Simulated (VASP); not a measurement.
Write the native input for VASP 6.6.1 that does the following.

```yaml
Task: relaxation of cell and atoms
Functional: PBE
Potentials_or_basis: VASP PAW PBE potentials, release 64 (Pt)
Cutoff: 500 eV
k_mesh: 9 × 9 × 5
Occupations: gaussian, width 0.1 eV
Spin: no spin polarisation
Dipole_correction: no
Further_INCAR_settings: ALGO = Normal; EDIFF = 1e-07; IBRION = 2; EDIFFG = -0.02; NSW = 80; ISIF = 3
```

The structure of Pt lies in POSCAR:

```
Pt
1.0
    2.7564633637      0.0000000000      0.0000000000
   -1.3782316818      2.3871672975      0.0000000000
    0.0000000000      0.0000000000      4.7829387583
Pt
2
Direct
    0.3333333333      0.6666666667      0.2500000000
    0.6666666667      0.3333333333      0.7500000000
```

This isn't the form of Pt at room conditions, which is fcc.

The input as run:

INCAR

```
ALGO = Normal
EDIFF = 1E-7
EDIFFG = -0.02
ENCUT = 500
GGA = PE
GGA_COMPAT = False
IBRION = 2
ISIF = 3
ISMEAR = 0
LASPH = True
LCHARG = False
LREAL = False
LWAVE = False
NELM = 120
NELMIN = 4
NSW = 80
PREC = Accurate
SIGMA = 0.1
```

KPOINTS

```
k-points
0
Gamma
  9 9 5
```

Potentials or basis: VASP PAW PBE potentials, release 64 (Pt).

Command:

```bash
$ cat potpaw_PBE.64/Pt/POTCAR > POTCAR
$ mpirun -np 1 vasp_std > vasp.out
```

Results of the run:

```
Relaxed volume                        : 15.71 Å³/atom
Relaxed cell                          : a = 2.755 Å, b = 2.755 Å, c = 4.780 Å, α = 90.00°, β = 90.00°, γ = 120.00°
Space group after relaxing (to 0.1 Å) : P6_3/mmc (No. 194)
Energy gained by relaxing             : 0.0 meV/atom
Ionic steps                           : 3
Pressure after relaxing               : 0.0 GPa
Band gap on the k mesh                : zero (bands 10 and 11 overlap by 1.04 eV)
```

Caveat: spin-orbit coupling is left out, which moves the levels of the heavy elements.

Run time: 23 s on 1 thread of Intel(R) Xeon(R) Processor (Emerald Rapids), on a shared host, peak memory 0.15 GiB.
